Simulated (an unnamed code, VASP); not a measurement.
CaPb3S4: VASP beside the unnamed code

File INCAR:

```
PREC = Accurate
ENCUT = 520
EDIFF = 1E-7
ISMEAR = 0
SIGMA = 0.01
LREAL = F
LASPH = T
NELM = 100
ALGO = Normal
ISIF = 2
LWAVE = F
LCHARG = F
GGA = PE
NBANDS = 48
```

KPOINTS

```
Automatic mesh
0
Gamma
  4 4 4
```

Contents of POSCAR:

```
CaPb3S4
1.0
    6.0693459578      0.0000000000      0.0000000000
    0.0000000000      6.0693459578      0.0000000000
    0.0000000000      0.0000000000      6.0693459578
Pb S Ca
3 4 1
Direct
    0.5000000000      0.0000000000      0.0000000000
    0.0000000000      0.5000000000      0.0000000000
    0.0000000000      0.0000000000      0.5000000000
    0.0000000000      0.5000000000      0.5000000000
    0.5000000000      0.0000000000      0.5000000000
    0.5000000000      0.5000000000      0.0000000000
    0.0000000000      0.0000000000      0.0000000000
    0.5000000000      0.5000000000      0.5000000000
```

Input for the unnamed code:

```yaml
crystal:
  lattice:
    - [6.0693459578, 0.0, 0.0]
    - [0.0, 6.0693459578, 0.0]
    - [0.0, 0.0, 6.0693459578]
  atoms:
    - { symbol: Pb, position: [0.5, 0.0, 0.0] }
    - { symbol: S, position: [0.0, 0.5, 0.5] }
    - { symbol: Pb, position: [0.0, 0.5, 0.0] }
    - { symbol: S, position: [0.5, 0.0, 0.5] }
    - { symbol: Pb, position: [0.0, 0.0, 0.5] }
    - { symbol: S, position: [0.5, 0.5, 0.0] }
    - { symbol: Ca, position: [0.5, 0.5, 0.5] }
    - { symbol: S, position: [0.0, 0.0, 0.0] }
kpoints:
  mp_grid: { grid: [4, 4, 4] }
hamiltonian:
  xc: pbe
scf:
  occupations: { method: fixed }
  n_extra_bands: 6
output:
  forces: true
  stress: true
  eigenvalues: true
```

Alike in both runs: task single point; functional PBE; k mesh 4 × 4 × 4; no spin polarisation.

|  | VASP | unnamed code |
| --- | --- | --- |
| version | VASP 6.6.1 | unnamed code |
| potentials or method | VASP PAW PBE potentials, release 64 (Pb_d, S, Ca_sv) | plane waves, PAW |
| plane-wave cutoff (eV) | 520 | 420 |
| occupations | gaussian, width 0.01 eV | fixed |
| valence electrons in the cell | 76 | 76 |

|  | VASP | unnamed code | unnamed code less VASP |
| --- | --- | --- | --- |
| gap on the k mesh at the Fermi level (eV) | 0.65 | 0.64 | -0.006 |
| pressure (GPa) | -2.8 | -2.8 | +0.04 |

Neither program's run includes spin-orbit coupling.

Time and hardware:

- unnamed code: 3.2 s of wall time on 2 threads of an Arm Neoverse V2, started by `dft run input.yaml --threads 2 --pin off --max-ram 3686MiB --backend cpu --events-out ev --progress --plain --runs-dir out`.

Each run was timed once on a host shared with other jobs, which can slow it. A run may also have computed things that aren't shown. The unnamed code was a development build.
